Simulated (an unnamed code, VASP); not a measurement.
**Two plane-wave programs on ZnSe**

```
Zn Se
1.0
     0.00000    2.60104    2.93671
     2.93671    0.00000    2.93671
     2.93671    2.60104    0.00000
Zn Se
1 1
Cartesian
  0.0000 0.0000 0.0000
  4.4051 3.9016 4.4051
```

Alike in both runs: task single point; functional LDA; k mesh 10 × 10 × 10; occupations gaussian, width 0.05 eV; no spin polarisation.

|  | VASP | unnamed code |
| --- | --- | --- |
| version | VASP 6.6.1 | unnamed code |
| potentials or method | VASP PAW LDA potentials, release 64 (Zn, Se), cutoff 520 eV | scalar-relativistic, plane waves, PAW |
| valence electrons in the cell | 18 | 28 |

```tsv
	VASP	unnamed code	unnamed code less VASP
gap on the k mesh at the Fermi level (eV)	0.85	0.81	-0.040
least direct gap on the mesh (eV)	0.85	0.81	-0.040
pressure (GPa)	-2.6	-2.9	-0.32
traceless stress, the component that is largest in VASP (GPa)	2.54	2.57	+0.030
```

LDA's correlation is that of Perdew and Zunger in VASP and of Perdew and Wang (1992) in the unnamed code. VASP's potentials hold 18 valence electrons a cell and the unnamed code's 28, so a difference there can come from the potentials and not from the codes.

Cost of the runs:

|  | VASP | unnamed code |
| --- | --- | --- |
| wall time | not given | 6 s |
| run on | 1 core | 1 thread |
| processor | Intel Xeon 6975P-C (Granite Rapids) | Intel Xeon 6975P-C (Granite Rapids) |
| launch command | `mpirun -np 1 vasp_std > vasp.out` | `dft run input.yaml --threads 1 --pin off --max-ram 2048MiB --backend cpu --events-out ev --progress --plain --runs-dir out` |

Each time is that of a single run on a host shared with other jobs, which can slow it. A time includes anything else that the run computed. The unnamed code was a development build.
